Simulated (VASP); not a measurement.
# Sn3Te (Pm-3m) in VASP: relaxation of cell and atoms with PBE

Aim: the relaxation of cell and atoms of Sn3Te with PBE.

Program: VASP 6.6.1. These are calculated values, not measurements. Logs are shortened: lines on timing, memory, paths and dates and some standing lists are left out, and cuts for length are marked.

## 1. The cell of the first run

The structure is cubic, space group Pm-3m (No. 221). The conventional cell has a = 4.866 Å, b = 4.866 Å, c = 4.866 Å, α = 90.00°, β = 90.00°, γ = 90.00°. Sn (site symmetry 4/mmm) has 8 Sn at 3.44 Å and 4 Te at 3.44 Å within 4.5 Å. Within 4.5 Å of Te (site symmetry m-3m) lie 12 Sn at 3.44 Å.

## 2. Relaxation of cell and atoms, PBE

File INCAR:

```
PREC     = Accurate       # precision mode
ENCUT    = 500            # plane-wave cutoff, eV
EDIFF    = 1E-7           # SCF threshold, eV
ISMEAR   = 0              # smearing method
SIGMA    = 0.05           # smearing width, eV
LREAL    = F              # projectors in reciprocal space
LASPH    = T              # aspherical terms in the spheres
NELM     = 120            # most SCF steps
ALGO     = Normal         # electronic algorithm
ISIF     = 3              # what is computed and relaxed
LWAVE    = F              # write WAVECAR
LCHARG   = F              # write CHGCAR
GGA      = PE             # functional
IBRION   = 2              # ionic algorithm
NSW      = 60             # ionic steps
EDIFFG   = -0.03          # ionic threshold
GGA_COMPAT= F            
NELMIN   = 4
```

File KPOINTS:

```
Automatic mesh
0
Gamma
  5 5 5
```

File POSCAR:

```
Sn3Te
1.0
    4.8656200000      0.0000000000      0.0000000000
    0.0000000000      4.8656200000      0.0000000000
    0.0000000000      0.0000000000      4.8656200000
Sn Te
3 1
Direct
    0.5000000000      0.5000000000      0.0000000000
    0.5000000000      0.0000000000      0.5000000000
    0.0000000000      0.5000000000      0.5000000000
    0.0000000000      0.0000000000      0.0000000000
```

Potentials or basis: VASP PAW PBE potentials, release 64 (Sn_d, Te).

Run with:

```console
cat potpaw_PBE.64/Sn_d/POTCAR potpaw_PBE.64/Te/POTCAR > POTCAR
mpirun -np 1 vasp_std > vasp.out
```

OUTCAR:

```text
PREC = Accurate
   ENCUT = 500
   EDIFF = 1E-7
   ISMEAR = 0
   LREAL = F
   LASPH = T
   NELM = 120
   ISIF = 3
   GGA = PE
   IBRION = 2
   NSW = 60
   EDIFFG = -0.03
   NELMIN = 4

 ion  position               nearest neighbor table
   1  0.500  0.500  0.000-   2 3.44   3 3.44   4 3.44   2 3.44   3 3.44   2 3.44   4 3.44   2 3.44
                             3 3.44   4 3.44   3 3.44   4 3.44
   2  0.500  0.000  0.500-   1 3.44   3 3.44   4 3.44   1 3.44   4 3.44   1 3.44   3 3.44   1 3.44
                             3 3.44   4 3.44   4 3.44   3 3.44
   3  0.000  0.500  0.500-   1 3.44   2 3.44   4 3.44   1 3.44   4 3.44   2 3.44   4 3.44   4 3.44
                             1 3.44   2 3.44   1 3.44   2 3.44
   4  0.000  0.000  0.000-   1 3.44   2 3.44   3 3.44   2 3.44   3 3.44   1 3.44   3 3.44   3 3.44
                             1 3.44   2 3.44   2 3.44   1 3.44

  LATTYP: Found a simple cubic cell.
 ALAT       =     4.8656200000

  Lattice vectors:

 A1 = (   4.8656200000,   0.0000000000,   0.0000000000)
 A2 = (   0.0000000000,   4.8656200000,   0.0000000000)
 A3 = (   0.0000000000,   0.0000000000,   4.8656200000)

Analysis of symmetry for initial positions (statically):
=====================================================================
 Subroutine PRICEL returns:
 Original cell was already a primitive cell.

 Routine SETGRP: Setting up the symmetry group for a
 simple cubic supercell.

 Subroutine GETGRP returns: Found 48 space group operations
 (whereof 48 operations were pure point group operations)
 out of a pool of 48 trial point group operations.

The static configuration has the point symmetry O_h .

Analysis of symmetry for dynamics (positions and initial velocities):
=====================================================================
 Subroutine PRICEL returns:
 Original cell was already a primitive cell.

 Routine SETGRP: Setting up the symmetry group for a
 simple cubic supercell.

 Subroutine GETGRP returns: Found 48 space group operations
 (whereof 48 operations were pure point group operations)
 out of a pool of 48 trial point group operations.

The dynamic configuration has the point symmetry O_h .

 Subroutine INISYM returns: Found 48 space group operations
 (whereof 48 operations are pure point group operations),
 and found     1 'primitive' translations

----------------------------------------------------------------------------------------

                                     Primitive cell

  volume of cell :     115.1899

  direct lattice vectors                    reciprocal lattice vectors
     4.865620000  0.000000000  0.000000000     0.205523654  0.000000000  0.000000000
     0.000000000  4.865620000  0.000000000     0.000000000  0.205523654  0.000000000
     0.000000000  0.000000000  4.865620000     0.000000000  0.000000000  0.205523654

  length of vectors
     4.865620000  4.865620000  4.865620000     0.205523654  0.205523654  0.205523654

  position of ions in fractional coordinates (direct lattice)
     0.500000000  0.500000000  0.000000000
     0.500000000  0.000000000  0.500000000
     0.000000000  0.500000000  0.500000000
     0.000000000  0.000000000  0.000000000

  ion indices of the primitive-cell ions
   primitive index   ion index
                 1           1
                 2           2
                 3           3
                 4           4

----------------------------------------------------------------------------------------

 KPOINTS: Automatic mesh
[... 67 lines left out ...]
   EFERMI =   0.00;   METHOD = LEGACY
   ISMEAR =     0;   SIGMA  =   0.05  broadening in eV -4-tet -1-fermi 0-gaus
   EFERMI_NEDOS =   21; number of points for ismear=-14 and -15
   IALGO  =     38    algorithm
   IMIX   =      4    mixing-type and parameters
     AMIX     =   0.40;   BMIX     =  1.00
     AMIX_MAG =   1.60;   BMIX_MAG =  1.00
  volume/ion in A,a.u.               =      28.80       194.34
  Fermi-wavevector in a.u.,A,eV,Ry     =   1.222786  2.310730 20.343501  1.495205
  Thomas-Fermi vector in A             =   2.357920
   LORBIT       =      0    0 simple, 1 ext, 2 COOP (PROOUT), +10 PAW based schemes
   GGA     = PE    functional components
   LHFCALC =     F    Hartree Fock is set to
   AEXX    =    0.0000 exact exchange contribution
   IVDW    =     0    specifies the selected vdW correction
   LEPSILON=     F    determine dielectric tensor
   LRPA    =     F    only Hartree local field effects (RPA)
 conjugate gradient relaxation of ions
 non-spin polarized calculation
 Gauss-broadening in eV      SIGMA  =   0.05
  energy-cutoff  :      500.00
  volume of cell :      115.19
 maximum number of plane-waves:      2945
 NGX is ok and might be reduce to    36

--------------------------------------- Ionic step        1  -------------------------------------------

 number of electron      48.0000021 magnetization

 Free energy of the ion-electron system (eV)
  ---------------------------------------------------
  ext. energy  EPLUGINS =         0.00000000
  ---------------------------------------------------
  free energy    TOTEN  =       -14.23381352 eV

  energy without entropy =      -14.22542663  energy(sigma->0) =      -14.22962007

 E-fermi :   7.6196     XC(G=0): -10.0627

 val. band max:        7.6060396550   @ k =   0.4000   0.2000   0.2000
 cond. band min:       7.6517918650   @ k =   0.4000   0.4000   0.0000
 fundamental gap:      0.0457522100
 Fermi energy:         7.6195896455

 k-point     1 :       0.0000    0.0000    0.0000
  band No.  band energies     occupation
      1     -14.0599      2.00000
      2     -14.0599      2.00000
      3     -14.0599      2.00000
      4     -14.0475      2.00000
      5     -14.0475      2.00000
      6     -14.0144      2.00000
[... 299 lines left out ...]
     27      11.7290      0.00000
     28      11.7290      0.00000

------------------------ aborting loop because EDIFF is reached ----------------------------------------

  FORCE on cell =-STRESS in cart. coord.  units (eV):
  Direction    XX          YY          ZZ          XY          YZ          ZX
  --------------------------------------------------------------------------------------
  -------------------------------------------------------------------------------------
  Total        0.6006083      0.6006083      0.6006083      0.0000000     -0.0000000     -0.0000000
  in kB        8.3538626      8.3538626      8.3538626      0.0000000     -0.0000000     -0.0000000
  external PRESSURE =       8.3538626 kB  Pullay stress =       0.0000000 kB

 VOLUME and BASIS-vectors are now :
 -----------------------------------------------------------------------------
  energy-cutoff  :      500.00
  volume of cell :      115.19
      direct lattice vectors                 reciprocal lattice vectors
     4.865620000  0.000000000  0.000000000     0.205523654  0.000000000  0.000000000
     0.000000000  4.865620000  0.000000000     0.000000000  0.205523654  0.000000000
     0.000000000  0.000000000  4.865620000     0.000000000  0.000000000  0.205523654

 POSITION                                       TOTAL-FORCE (eV/Angst)
 -----------------------------------------------------------------------------------
      2.43281      2.43281      0.00000         0.000000      0.000000      0.000000
      2.43281      0.00000      2.43281         0.000000      0.000000      0.000000
      0.00000      2.43281      2.43281         0.000000      0.000000      0.000000
      0.00000      0.00000      0.00000         0.000000      0.000000      0.000000
 -----------------------------------------------------------------------------------
    total drift:                                0.000000      0.000000      0.000000

  FREE ENERGIE OF THE ION-ELECTRON SYSTEM (eV)
  ---------------------------------------------------
  free  energy   TOTEN  =       -14.2338135157 eV

  energy  without entropy=      -14.2254266316  energy(sigma->0) =      -14.22962007

--------------------------------------- Ionic step        2  -------------------------------------------

 number of electron      47.9999984 magnetization

 Free energy of the ion-electron system (eV)
  ---------------------------------------------------
  ext. energy  EPLUGINS =         0.00000000
  ---------------------------------------------------
  free energy    TOTEN  =       -14.23939322 eV

  energy without entropy =      -14.23345705  energy(sigma->0) =      -14.23642514

 E-fermi :   7.3628     XC(G=0):  -9.9639

 val. band max:        7.3403399743   @ k =   0.4000   0.2000   0.2000
 cond. band min:       7.4227376072   @ k =   0.4000   0.4000   0.0000
 fundamental gap:      0.0823976328
 Fermi energy:         7.3628353708

 k-point     1 :       0.0000    0.0000    0.0000
  band No.  band energies     occupation
      1     -14.3114      2.00000
      2     -14.3114      2.00000
      3     -14.3114      2.00000
      4     -14.3036      2.00000
      5     -14.3036      2.00000
      6     -14.2659      2.00000
[... 299 lines left out ...]
     27      11.3815      0.00000
     28      11.3815      0.00000

------------------------ aborting loop because EDIFF is reached ----------------------------------------

  FORCE on cell =-STRESS in cart. coord.  units (eV):
  Direction    XX          YY          ZZ          XY          YZ          ZX
  --------------------------------------------------------------------------------------
  -------------------------------------------------------------------------------------
  Total       -0.0814128     -0.0814128     -0.0814128     -0.0000000     -0.0000000      0.0000000
  in kB       -1.1081156     -1.1081156     -1.1081156     -0.0000000     -0.0000000      0.0000000
  external PRESSURE =      -1.1081156 kB  Pullay stress =       0.0000000 kB

 VOLUME and BASIS-vectors are now :
 -----------------------------------------------------------------------------
  energy-cutoff  :      500.00
  volume of cell :      117.71
      direct lattice vectors                 reciprocal lattice vectors
     4.900865258  0.000000000 -0.000000000     0.204045602 -0.000000000 -0.000000000
     0.000000000  4.900865258 -0.000000000     0.000000000  0.204045602  0.000000000
     0.000000000 -0.000000000  4.900865258     0.000000000  0.000000000  0.204045602

 POSITION                                       TOTAL-FORCE (eV/Angst)
 -----------------------------------------------------------------------------------
      2.45043      2.45043     -0.00000        -0.000000      0.000000      0.000000
      2.45043     -0.00000      2.45043         0.000000     -0.000000      0.000000
      0.00000      2.45043      2.45043         0.000000     -0.000000      0.000000
      0.00000      0.00000      0.00000        -0.000000      0.000000      0.000000
 -----------------------------------------------------------------------------------
    total drift:                                0.000000      0.000000      0.000000

  FREE ENERGIE OF THE ION-ELECTRON SYSTEM (eV)
  ---------------------------------------------------
  free  energy   TOTEN  =       -14.2393932210 eV

  energy  without entropy=      -14.2334570542  energy(sigma->0) =      -14.23642514

 reached required accuracy - stopping structural energy minimisation
```

Wall time 67 s (1 thread of Intel Xeon 8481C, shared host); peak memory 0.22 GiB.

What came out:

* Free energy: -14.2394 eV
* Relaxed volume: 29.43 Å³/atom
* Relaxed cell: a = 4.901 Å, b = 4.901 Å, c = 4.901 Å, α = 90.00°, β = 90.00°, γ = 90.00°
* Space group after relaxing (to 0.1 Å): Pm-3m (No. 221)
* Energy gained by relaxing: 1.4 meV/atom
* Ionic steps: 2
* Pressure after relaxing: -0.1 GPa
* Band gap on the k mesh: zero (bands 24 and 25 overlap by 1.96 eV)

Step by step:
```csv
step,energy change (eV),largest force (eV/Å),pressure (GPa),volume (Å³)
1,0.0000,0.0000,0.84,115.19
2,-0.0056,0.0000,-0.11,117.71
```

Final structure:
```yaml
crystal:
  lattice:
    - [4.90087, 0.00000, 0.00000]
    - [0.00000, 4.90087, 0.00000]
    - [0.00000, 0.00000, 4.90087]
  atoms:
    - { symbol: Sn, position: [0.50000, 0.50000, 0.00000] }
    - { symbol: Sn, position: [0.50000, 0.00000, 0.50000] }
    - { symbol: Sn, position: [0.00000, 0.50000, 0.50000] }
    - { symbol: Te, position: [0.00000, 0.00000, 0.00000] }
```

Caveat: spin-orbit coupling is left out, which moves the levels of the heavy elements.

The gap in the log of VASP goes by the Fermi energy; the results here count the filled bands.